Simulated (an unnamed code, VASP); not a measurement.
**Two plane-wave programs on Rh**

```
Rh
1.0
     0.00000    2.64786    2.64786
     2.64786    0.00000    2.64786
     2.64786    2.64786    0.00000
Rh
2
Direct
  0.12500 0.12500 0.12500
  0.87500 0.87500 0.87500
```

Alike in both runs: task relaxation of cell and atoms; functional BLYP; k mesh 10 × 10 × 10; occupations fermi-dirac, width 0.1 eV; no spin polarisation.

```csv
,VASP,unnamed code
version,VASP 6.6.1,unnamed code
potentials or method,"VASP PAW PBE potentials, release 64 (Rh_pv), cutoff 600 eV","plane waves (420 eV) with PAW, scalar-relativistic"
valence electrons in the cell,30,34
```

```tsv
	VASP	unnamed code	unnamed code less VASP
relaxed volume (Å³/atom)	22.22	22.14	-0.082
relaxed cell length with the largest relative difference (Å)	3.976	3.971	-0.0049
```

VASP's potentials were made for PBE, not for BLYP. VASP's potentials hold 30 valence electrons a cell and the unnamed code's 34, so a difference there can come from the potentials and not from the codes.

Noted on VASP's run: the volume moved by over 15 %.

Time and hardware:

- unnamed code: 7.8 s of wall time on 2 threads of an Arm Neoverse V1, started by `dft run input.yaml --threads 2 --pin off --max-ram 5120MiB --backend cpu --events-out ev --progress --plain --runs-dir out`.

Each run was timed once on a host shared with other jobs, which can slow it. The unnamed code's time covers its whole relaxation, of 8 steps. The unnamed code was a development build. These times show the scale of the cost.
